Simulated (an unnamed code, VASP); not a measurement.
# MoSeS: VASP beside the unnamed code

```
Mo S Se
1.0
     3.17423    0.00000    0.00000
    -1.58711    2.74896    0.00000
     0.00000    0.00000   24.21868
Mo S Se
1 1 1
Direct
  0.00000 0.00000 0.26008
  0.33333 0.66667 0.32452
  0.66667 0.33333 0.18581
```

Alike in both runs: task single point; functional PBE; dispersion D3(BJ); k mesh 12 × 12 × 1; occupations gaussian, width 0.1 eV; no spin polarisation.

|  | VASP | unnamed code |
| --- | --- | --- |
| version | VASP 6.6.1 | unnamed code |
| potentials or method | VASP PAW PBE potentials, release 64 (Mo_sv, S, Se), cutoff 400 eV | scalar-relativistic, plane waves, PAW |
| valence electrons in the cell | 26 | 36 |

```csv
,VASP,unnamed code,unnamed code less VASP
gap on the k mesh at the Fermi level (eV),none,none,-
rms of the force components (eV/Å),0.023,0.010,-0.0137
```

Atom by atom the forces differ by 0.017 eV/Å (rms over components). A gap of «none» marks a metal or a gap that the smearing closes. VASP's potentials hold 26 valence electrons a cell and the unnamed code's 36, so a difference there can come from the potentials and not from the codes.

How long it took:

- unnamed code: 6.5 s of wall time on 1 thread of an Arm Neoverse V1, started by `dft run input.yaml --threads 1 --pin off --max-ram 3072MiB --backend cpu --events-out ev --progress --plain --runs-dir out`.

Each run was timed once on a shared host, so it is rough. A time includes anything else that the run computed. The unnamed code was a development build.
